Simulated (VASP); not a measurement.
# Ta6H in VASP: a series of runs

Ta6H is run at these levels: PBE; tasks: single point.

All numbers are computed with VASP 6.6.1; they aren't measurements. Logs are shortened: lines on timing, memory, paths and dates and some standing lists are left out, and cuts for length are marked.

## Step 1: The cell of the first run

The cell holds a slab with vacuum, 7 atoms: a = 4.694 Å, b = 4.694 Å, c = 19.988 Å, α = 90.00°, β = 90.00°, γ = 120.00°.

## Step 2: Single point, PBE

File INCAR:

```
SYSTEM = Ta6H
PREC = Accurate
ENCUT = 520
EDIFF = 1E-6
ISMEAR = 0
SIGMA = 0.1
LREAL = .False.
LASPH = .True.
NELM = 80
ALGO = Normal
ISIF = 2
LWAVE = .False.
LCHARG = .False.
LDIPOL = .True.
IDIPOL = 3
DIPOL = 0.5 0.5 0.342
GGA = PE
NBANDS = 42
```

File KPOINTS:

```
regular mesh
0
Gamma
  6 6 1
  0 0 0
```

File POSCAR:

```
Ta6H
1.0
    4.6937283341      0.0000000000      0.0000000000
   -2.3468641670      4.0648879758      0.0000000000
    0.0000000000      0.0000000000     19.9881921123
Ta H
6 1
Direct
    0.6666666667      0.3333333333      0.2001181486
    0.3333333333      0.6666666667      0.2480516124
    0.0000000000      0.0000000000      0.2959850763
    0.6666666667      0.3333333333      0.3401842451
    0.3333333333      0.6666666667      0.3819724402
    0.0000000000      0.0000000000      0.4246603227
    0.0000000000      0.2222222222      0.5008546896
```

Potentials or basis: VASP PAW PBE potentials, release 64 (Ta_pv, H).

Started as:

```console
cat potpaw_PBE.64/Ta_pv/POTCAR potpaw_PBE.64/H/POTCAR > POTCAR
mpirun -np 1 vasp_std > vasp.out
```

OUTCAR:

```text
SYSTEM = Ta6H
   PREC = Accurate
   ENCUT = 520
   EDIFF = 1E-6
   ISMEAR = 0
   LREAL = .False.
   LASPH = .True.
   NELM = 80
   ISIF = 2
   GGA = PE

 ion  position               nearest neighbor table
   1  0.667  0.333  0.200-   4 2.80   2 2.87   2 2.87   2 2.87   3 3.32   3 3.32   3 3.32
   2  0.333  0.667  0.248-   5 2.68   1 2.87   1 2.87   3 2.87   1 2.87   3 2.87   3 2.87   4 3.28
                             4 3.28   4 3.28
   3  0.000  0.000  0.296-   6 2.57   4 2.85   4 2.85   4 2.85   2 2.87   2 2.87   2 2.87   5 3.21
                             5 3.21   5 3.21   1 3.32   1 3.32   1 3.32
   4  0.667  0.333  0.340-   1 2.80   5 2.84   5 2.84   5 2.84   3 2.85   3 2.85   3 2.85   6 3.19
                             6 3.19   6 3.19   2 3.28   2 3.28   2 3.28
   5  0.333  0.667  0.382-   2 2.68   4 2.84   4 2.84   4 2.84   6 2.84   6 2.84   6 2.84   3 3.21
                             3 3.21   3 3.21
   6  0.000  0.000  0.425-   7 1.85   3 2.57   5 2.84   5 2.84   5 2.84   4 3.19   4 3.19   4 3.19

   7  0.000  0.222  0.501-   6 1.85

  LATTYP: Found a hexagonal cell.
 ALAT       =     4.6937283341
 C/A-ratio  =     4.2584893478

  Lattice vectors:

 A1 = (   4.6937283341,   0.0000000000,   0.0000000000)
 A2 = (  -2.3468641670,   4.0648879758,   0.0000000000)
 A3 = (   0.0000000000,   0.0000000000,  19.9881921123)

Analysis of symmetry for initial positions (statically):
=====================================================================
 Subroutine PRICEL returns:
 Original cell was already a primitive cell.

 Routine SETGRP: Setting up the symmetry group for a
 hexagonal supercell.

 Subroutine GETGRP returns: Found  1 space group operations
 (whereof  1 operations were pure point group operations)
 out of a pool of 24 trial point group operations.

The static configuration has the point symmetry C_1 .

Analysis of symmetry for dynamics (positions and initial velocities):
=====================================================================
 Subroutine PRICEL returns:
 Original cell was already a primitive cell.

 Routine SETGRP: Setting up the symmetry group for a
 hexagonal supercell.

 Subroutine GETGRP returns: Found  1 space group operations
 (whereof  1 operations were pure point group operations)
 out of a pool of 24 trial point group operations.

The dynamic configuration has the point symmetry C_1 .

 Subroutine INISYM returns: Found  1 space group operations
 (whereof  1 operations are pure point group operations),
 and found     1 'primitive' translations

----------------------------------------------------------------------------------------

                                     Primitive cell

  volume of cell :     381.3643

  direct lattice vectors                    reciprocal lattice vectors
     4.693728334  0.000000000  0.000000000     0.213050251  0.123004620  0.000000000
    -2.346864167  4.064887976  0.000000000     0.000000000  0.246009240  0.000000000
     0.000000000  0.000000000 19.988192112     0.000000000  0.000000000  0.050029537

  length of vectors
     4.693728334  4.693728334 19.988192112     0.246009240  0.246009240  0.050029537

  position of ions in fractional coordinates (direct lattice)
     0.666666667  0.333333333  0.200118149
     0.333333333  0.666666667  0.248051612
     0.000000000  0.000000000  0.295985076
     0.666666667  0.333333333  0.340184245
     0.333333333  0.666666667  0.381972440
     0.000000000  0.000000000  0.424660323
     0.000000000  0.222222222  0.500854690

  ion indices of the primitive-cell ions
   primitive index   ion index
                 1           1
                 2           2
                 3           3
                 4           4
                 5           5
                 6           6
                 7           7

----------------------------------------------------------------------------------------

 KPOINTS: regular mesh

Automatic generation of k-mesh.
 Grid dimensions read from file:
 generate k-points for:    6    6    1

 Generating k-lattice:

  Cartesian coordinates                     Fractional coordinates (reciprocal lattice)
     0.035508375  0.020500770  0.000000000     0.166666667  0.000000000  0.000000000
     0.000000000  0.041001540  0.000000000     0.000000000  0.166666667  0.000000000
     0.000000000  0.000000000  0.050029537     0.000000000  0.000000000  1.000000000

  Length of vectors
     0.041001540  0.041001540  0.050029537

  Shift w.r.t. Gamma in fractional coordinates (k-lattice)
     0.000000000  0.000000000  0.000000000

 Subroutine IBZKPT returns following result:
 ===========================================

 Found     20 irreducible k-points:

 Following reciprocal coordinates:
            Coordinates               Weight
  0.000000  0.000000  0.000000      1.000000
  0.166667 -0.000000  0.000000      2.000000
  0.000000  0.166667  0.000000      2.000000
 -0.166667  0.166667  0.000000      2.000000
  0.333333  0.000000  0.000000      2.000000
  0.000000  0.333333  0.000000      2.000000
[... 12 lines left out ...]
  0.500000 -0.166667  0.000000      2.000000
  0.333333  0.333333  0.000000      2.000000
   k-points           NKPTS =     20   k-points in BZ     NKDIM =     20   number of bands    NBANDS=     42
   number of dos      NEDOS =    301   number of ions     NIONS =      7
   total plane-waves  NPLWV = 194400
   dimension x,y,z NGX =    36 NGY =   36 NGZ =  150
   dimension x,y,z NGXF=    72 NGYF=   72 NGZF=  300
   ions per type =               6   1
   NGX,Y,Z   is equivalent  to a cutoff of  12.75, 12.75, 12.48 a.u.
   NGXF,Y,Z  is equivalent  to a cutoff of  25.50, 25.50, 24.95 a.u.
 SYSTEM =  Ta6H
   PREC   = accura    normal or accurate (medium, high low for compatibility)
   ISTART =      0    job   : 0-new  1-cont  2-samecut
   ICHARG =      2    charge: 1-file 2-atom 10-const
   ISPIN  =      1    spin polarized calculation?
   LNONCOLLINEAR =      F non collinear calculations
   LSORBIT =      F    spin-orbit coupling
   LASPH  =      T    aspherical Exc in radial PAW
   ENCUT  =  520.0 eV  38.22 Ry    6.18 a.u.   8.73  8.73 37.16*2*pi/ulx,y,z
   NELM   =     80;   NELMIN=  2; NELMDL= -5     # of ELM steps
   EDIFF  = 0.1E-05   stopping-criterion for ELM
   LREAL  =      F    real-space projection
   EDIFFG = 0.1E-04   stopping-criterion for IOM
   NSW    =      0    number of steps for IOM
   IBRION =     -1    ionic relax: 0-MD 1-quasi-New 2-CG
   NFREE  =      0    steps in history (QN), initial steepest desc. (CG)
   ISIF   =      2    stress and relaxation
   ISYM   =      2    0-nonsym 1-usesym 2-fastsym
   POTIM  = 0.5000    time-step for ionic-motion
   TEBEG  =    0.0;   TEEND  =   0.0 temperature during run
   PSTRESS=    0.0 pullay stress
   NELECT =      67.0000    total number of electrons
   NUPDOWN=      -1.0000    fix difference up-down
   EMIN   =  10.00;   EMAX   =-10.00  energy-range for DOS
   EFERMI =   0.00;   METHOD = LEGACY
   ISMEAR =     0;   SIGMA  =   0.10  broadening in eV -4-tet -1-fermi 0-gaus
   EFERMI_NEDOS =   21; number of points for ismear=-14 and -15
   IALGO  =     38    algorithm
   IMIX   =      4    mixing-type and parameters
     AMIX     =   0.40;   BMIX     =  1.00
     AMIX_MAG =   1.60;   BMIX_MAG =  1.00
  volume/ion in A,a.u.               =      54.48       367.65
  Fermi-wavevector in a.u.,A,eV,Ry     =   0.916895  1.732681 11.438377  0.840697
  Thomas-Fermi vector in A             =   2.041803
   LORBIT       =      0    0 simple, 1 ext, 2 COOP (PROOUT), +10 PAW based schemes
   GGA     = PE    functional components
   LHFCALC =     F    Hartree Fock is set to
   AEXX    =    0.0000 exact exchange contribution
   IVDW    =     0    specifies the selected vdW correction
   LEPSILON=     F    determine dielectric tensor
   LRPA    =     F    only Hartree local field effects (RPA)
 non-spin polarized calculation
 Gauss-broadening in eV      SIGMA  =   0.10
  energy-cutoff  :      520.00
  volume of cell :      381.36
 maximum number of plane-waves:     10285
   NGX = 17   NGY = 17   NGZ = 75

 dipolmoment           0.000000      0.000000     -0.664394 electrons x Angstroem

 number of electron      66.9999991 magnetization

 dipolmoment           0.000000      0.000000      0.193375 electrons x Angstroem

 Free energy of the ion-electron system (eV)
  ---------------------------------------------------
  ext. energy  EPLUGINS =         0.00000000
  ---------------------------------------------------
  free energy    TOTEN  =       -67.28564130 eV

  energy without entropy =      -67.24024730  energy(sigma->0) =      -67.26294430

 E-fermi :  -1.3997     XC(G=0):  -4.7865

 val. band max:       -1.4026799538   @ k =  -0.3333   0.1667   0.0000
 cond. band min:      -1.3493305054   @ k =   0.3333   0.3333   0.0000
 fundamental gap:      0.0533494484
 Fermi energy:        -1.3997321020

 k-point     1 :       0.0000    0.0000    0.0000
  band No.  band energies     occupation
      1     -36.0577      2.00000
      2     -35.8759      2.00000
      3     -35.7900      2.00000
      4     -35.7774      2.00000
      5     -35.5946      2.00000
      6     -35.5797      2.00000
[... 34 lines left out ...]
     41       1.1998      0.00000
     42       1.3811      0.00000

 k-point     2 :       0.1667   -0.0000    0.0000
  band No.  band energies     occupation
      1     -36.0647      2.00000
      2     -35.8932      2.00000
      3     -35.8082      2.00000
      4     -35.7957      2.00000
      5     -35.6537      2.00000
      6     -35.6337      2.00000
[... 34 lines left out ...]
     41       1.1738      0.00000
     42       1.2183      0.00000

 k-point     3 :       0.0000    0.1667    0.0000
  band No.  band energies     occupation
      1     -36.0650      2.00000
      2     -35.8920      2.00000
      3     -35.8175      2.00000
      4     -35.7863      2.00000
      5     -35.6686      2.00000
      6     -35.6252      2.00000
[... 34 lines left out ...]
     41       1.1812      0.00000
     42       1.2411      0.00000

 k-point     4 :      -0.1667    0.1667    0.0000
  band No.  band energies     occupation
      1     -36.0646      2.00000
      2     -35.8929      2.00000
      3     -35.8124      2.00000
      4     -35.7916      2.00000
      5     -35.6633      2.00000
      6     -35.6207      2.00000
[... 664 lines left out ...]
     41       0.6295      0.00000
     42       0.9113      0.00000

 k-point    19 :       0.5000   -0.1667    0.0000
  band No.  band energies     occupation
      1     -36.0886      2.00000
      2     -35.9607      2.00000
      3     -35.8531      2.00000
      4     -35.7734      2.00000
      5     -35.7224      2.00000
      6     -35.5978      2.00000
[... 34 lines left out ...]
     41       0.6080      0.00000
     42       1.0908      0.00000

 k-point    20 :       0.3333    0.3333    0.0000
  band No.  band energies     occupation
      1     -36.0916      2.00000
      2     -35.9777      2.00000
      3     -35.8220      2.00000
      4     -35.7568      2.00000
      5     -35.7309      2.00000
      6     -35.6208      2.00000
[... 34 lines left out ...]
     41       0.2371      0.00000
     42       0.8488      0.00000

------------------------ aborting loop because EDIFF is reached ----------------------------------------

 vacuum level on the upper side and lower side of the slab       (xc-potential included)         0.887        -0.898

  FORCE on cell =-STRESS in cart. coord.  units (eV):
  Direction    XX          YY          ZZ          XY          YZ          ZX
  --------------------------------------------------------------------------------------
  -------------------------------------------------------------------------------------
  Total       -3.9523450     -4.2967169     -1.5885600     -0.3901295      1.3437072      0.0086946
  in kB      -16.6044839    -18.0512497     -6.6738150     -1.6390015      5.6451461      0.0365276
  external PRESSURE =     -13.7765162 kB  Pullay stress =       0.0000000 kB

 VOLUME and BASIS-vectors are now :
 -----------------------------------------------------------------------------
  energy-cutoff  :      520.00
  volume of cell :      381.36
      direct lattice vectors                 reciprocal lattice vectors
     4.693728334  0.000000000  0.000000000     0.213050251  0.123004620  0.000000000
    -2.346864167  4.064887976  0.000000000     0.000000000  0.246009240  0.000000000
     0.000000000  0.000000000 19.988192112     0.000000000  0.000000000  0.050029537

 POSITION                                       TOTAL-FORCE (eV/Angst)
 -----------------------------------------------------------------------------------
      2.34686      1.35496      4.00000         0.053739     -0.039098      1.901812
     -0.00000      2.70993      4.95810         0.008751     -0.056073     -0.303044
      0.00000      0.00000      5.91621         0.032071      0.109204     -2.302537
      2.34686      1.35496      6.79967        -0.103698     -0.335038     -0.159226
     -0.00000      2.70993      7.63494         0.212366     -0.510555      0.340989
      0.00000      0.00000      8.48819        -0.445616      0.667390      0.511364
     -0.52153      0.90331     10.01118         0.242388      0.164170      0.010641
 -----------------------------------------------------------------------------------
    total drift:                               -0.000003     -0.000007      0.000416

  FREE ENERGIE OF THE ION-ELECTRON SYSTEM (eV)
  ---------------------------------------------------
  free  energy   TOTEN  =       -67.2856412964 eV

  energy  without entropy=      -67.2402472983  energy(sigma->0) =      -67.26294430

 vacuum level on the upper side and lower side of the slab         3.887         2.020
```

Run time: 7.2 min. Hardware: 1 thread of Intel Xeon Platinum 8488C (Sapphire Rapids), shared host; peak memory 0.6 GiB.

Results:

| Item | Value |
| --- | --- |
| Free energy | -67.2856 eV |
| Largest force | 2.305 eV/Å |
| Band gap on the k mesh | zero (an odd number of electrons rules out a gap without spin polarisation) |

Forces in eV/Å, atoms in the order of the input:
```
Ta   0.054 -0.039  1.902
Ta   0.009 -0.056 -0.303
Ta   0.032  0.109 -2.303
Ta  -0.104 -0.335 -0.159
Ta   0.212 -0.511  0.341
Ta  -0.446  0.667  0.511
H    0.242  0.164  0.011
```

Caveat: spin-orbit coupling is left out, which moves the levels of the heavy elements.

## Step 3: Single point, PBE

File INCAR:

```
PREC = Accurate ; ENCUT = 520
EDIFF = 1E-6 ; ISMEAR = 0
SIGMA = 0.1 ; LREAL = F
LASPH = T ; NELM = 80
ALGO = Normal ; ISIF = 2
LWAVE = F ; LCHARG = T
LDIPOL = T ; IDIPOL = 3
DIPOL = 0.5 0.5 0.334 ; GGA = PE
LELF = T ; LVHAR = T
LVACPOTAV = T ; NBANDS = 42
```

File KPOINTS:

```
Automatic mesh
0
Gamma
  6 6 1
```

Edit POSCAR of step 2 so:

```diff
@@ -14,2 +14,2 @@
     0.0000000000      0.0000000000      0.4246603227
-    0.0000000000      0.2222222222      0.5008546896
+    0.0000000000      0.4444444444      0.4470345745
```

Potentials or basis: VASP PAW PBE potentials, release 64 (Ta_pv, H).

Started as:

```console
cat potpaw_PBE.64/Ta_pv/POTCAR potpaw_PBE.64/H/POTCAR > POTCAR
mpirun -np 1 vasp_std > vasp.out
```

OUTCAR:

```text
PREC = Accurate
   ENCUT = 520
   EDIFF = 1E-6
   ISMEAR = 0
   LREAL = F
   LASPH = T
   NELM = 80
   ISIF = 2
   GGA = PE

 ion  position               nearest neighbor table
   1  0.667  0.333  0.200-   4 2.80   2 2.87   2 2.87   2 2.87   3 3.32   3 3.32   3 3.32
   2  0.333  0.667  0.248-   5 2.68   1 2.87   1 2.87   3 2.87   1 2.87   3 2.87   3 2.87   4 3.28
                             4 3.28   4 3.28
   3  0.000  0.000  0.296-   6 2.57   4 2.85   4 2.85   4 2.85   2 2.87   2 2.87   2 2.87   5 3.21
                             5 3.21   5 3.21   1 3.32   1 3.32   1 3.32
   4  0.667  0.333  0.340-   1 2.80   5 2.84   5 2.84   5 2.84   3 2.85   3 2.85   3 2.85   6 3.19
                             6 3.19   6 3.19   2 3.28   2 3.28   2 3.28
[... 1114 lines left out ...]
  external PRESSURE =     -14.5989898 kB  Pullay stress =       0.0000000 kB

 VOLUME and BASIS-vectors are now :
 -----------------------------------------------------------------------------
  energy-cutoff  :      520.00
  volume of cell :      381.36
      direct lattice vectors                 reciprocal lattice vectors
     4.693728334  0.000000000  0.000000000     0.213050251  0.123004620  0.000000000
    -2.346864167  4.064887976  0.000000000     0.000000000  0.246009240  0.000000000
     0.000000000  0.000000000 19.988192112     0.000000000  0.000000000  0.050029537

 POSITION                                       TOTAL-FORCE (eV/Angst)
 -----------------------------------------------------------------------------------
      2.34686      1.35496      4.00000         0.125115      0.065884      1.974110
     -0.00000      2.70993      4.95810        -0.019136      0.015013     -0.453876
      0.00000      0.00000      5.91621         0.101913      0.034354     -1.859518
      2.34686      1.35496      6.79967        -0.128427     -0.001429     -0.133059
     -0.00000      2.70993      7.63494         0.418323      0.033485      0.063684
      0.00000      0.00000      8.48819        -0.346135      0.065290      0.398153
     -1.04305      1.80662      8.93541        -0.151652     -0.212598      0.010506
 -----------------------------------------------------------------------------------
    total drift:                               -0.000008     -0.000016      0.000279

  FREE ENERGIE OF THE ION-ELECTRON SYSTEM (eV)
  ---------------------------------------------------
  free  energy   TOTEN  =       -68.0458325743 eV

  energy  without entropy=      -68.0147240347  energy(sigma->0) =      -68.03027830

 vacuum level on the upper side and lower side of the slab         2.910         2.608
```

OSZICAR:

```text
N       E                     dE             d eps       ncg     rms          rms(c)
DAV:   1     0.498031681021E+03    0.49803E+03   -0.36442E+04  2176   0.133E+03
DAV:   2    -0.489502398361E+02   -0.54698E+03   -0.53509E+03  2060   0.343E+02
DAV:   3    -0.741356723767E+02   -0.25185E+02   -0.24172E+02  2030   0.642E+01
[... 22 lines left out ...]
DAV:  26    -0.680457875111E+02   -0.41542E-04   -0.43515E-06  1596   0.105E-02    0.202E-03
DAV:  27    -0.680458136117E+02   -0.26101E-04   -0.20403E-06  1438   0.497E-03    0.185E-03
DAV:  28    -0.680458270462E+02   -0.13434E-04   -0.11931E-06  1350   0.390E-03    0.691E-04
DAV:  29    -0.680458316788E+02   -0.46326E-05   -0.32515E-07  1172   0.184E-03    0.447E-04
DAV:  30    -0.680458325743E+02   -0.89550E-06   -0.14450E-07  1212   0.122E-03
   1 F= -.68045833E+02 E0= -.68030278E+02  d E =-.311085E-01
```

stdout:

```text
POSCAR found type information on POSCAR TaH
 POSCAR found :  2 types and       7 ions
 scaLAPACK will be used
 LDA part: xc-table for (Slater+PW92), standard interpolation
 POSCAR, INCAR and KPOINTS ok, starting setup
 FFT: planning ... GRIDC
 FFT: planning ... GRID_SOFT
 FFT: planning ... GRID
 WAVECAR not read
 entering main loop
 -----------------------------------------------------------------------------
|                                                                             |
|           W    W    AA    RRRRR   N    N  II  N    N   GGGG   !!!           |
|           W    W   A  A   R    R  NN   N  II  NN   N  G    G  !!!           |
|           W    W  A    A  R    R  N N  N  II  N N  N  G       !!!           |
|           W WW W  AAAAAA  RRRRR   N  N N  II  N  N N  G  GGG   !            |
|           WW  WW  A    A  R   R   N   NN  II  N   NN  G    G                |
|           W    W  A    A  R    R  N    N  II  N    N   GGGG   !!!           |
|                                                                             |
|     Did not find any points to average over, which means that no vacuum     |
|     field-free region was found. Please increase the size of  your cell     |
|     in the dimension of the dipole correction to obtain accurate            |
|     workfunction values.                                                    |
|                                                                             |
 -----------------------------------------------------------------------------
```

Run time: 7 min. Hardware: 1 thread of Intel Xeon Platinum 8488C (Sapphire Rapids), shared host; peak memory 0.61 GiB.

Results:

```
Free energy            : -68.0458 eV
Largest force          : 1.979 eV/Å
Band gap on the k mesh : zero (an odd number of electrons rules out a gap without spin polarisation)
```

Forces on the atoms (eV/Å):
```
Ta   0.125  0.066  1.974
Ta  -0.019  0.015 -0.454
Ta   0.102  0.034 -1.860
Ta  -0.128 -0.001 -0.133
Ta   0.418  0.033  0.064
Ta  -0.346  0.065  0.398
H   -0.152 -0.213  0.011
```

Caveat: spin-orbit coupling is left out, which moves the levels of the heavy elements.

[end of part 1 of 2]

The gap in the log of VASP goes by the Fermi energy; the results here count the filled bands.